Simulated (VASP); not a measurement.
**Os2N: single point with r2SCAN**

The system is Os2N.

```
CELL_PARAMETERS angstrom
3.07042 0.02135 -0.06403
-1.51672 2.66770 0.03463
-0.12097 -1.78047 5.00075
ATOMIC_POSITIONS crystal
N 0.53173 0.05232 0.53642
Os 0.19890 0.44827 0.69271
Os 0.67310 0.46835 0.27333
```

```yaml
Program: VASP 6.6.1
Task: single point
Functional: r2SCAN
Potentials_or_basis: VASP PAW PBE potentials, release 64 (N, Os)
Cutoff: 580 eV
k_mesh: 7 × 7 × 4, shifted
Occupations: methfessel-paxton, width 0.0342 eV
Spin: no spin polarisation
Dipole_correction: no
Further_INCAR_settings: ALGO = Normal; EDIFF = 1e-06; NBANDS = 18
```

```
Pressure               : 4.1 GPa
Largest force          : 5.247 eV/Å
Band gap on the k mesh : zero (an odd number of electrons rules out a gap without spin polarisation)
```

Forces on the atoms (eV/Å):
```
N   -2.046 -1.539 -1.540
Os   2.853  2.145  3.846
Os  -0.808 -0.606 -2.306
```

Stress tensor (GPa, compression positive):
```
 24.82  12.83  10.69
 12.83   4.23   9.52
 10.69   9.52 -16.81
```

Levels at points of the mesh, in eV from the Fermi level:
| k point | band 7 | band 8 | band 9 | band 10 | band 11 | band 12 | band 13 | band 14 |
| --- | --- | --- | --- | --- | --- | --- | --- | --- |
| (0.00, 0.50, 0.00) | -2.38 | -2.03 | -0.77 | -0.13 | 0.28 | 0.73 | 1.13 | 2.80 |
| (0.00, 0.50, 0.50) | -2.91 | -2.10 | -0.77 | -0.45 | -0.05 | 0.26 | 0.72 | 2.67 |

It took 2.7 min on 1 thread of Intel(R) Xeon(R) Platinum 8375C CPU @ 2.90GHz (Ice Lake) (shared host), peak memory 0.23 GiB.

Caveat: the stress differs along the axes, from -17 to 25 GPa; the PAW data sets were made with another functional, which shifts forces and pressure a little; spin-orbit coupling is left out, which moves the levels of the heavy elements.
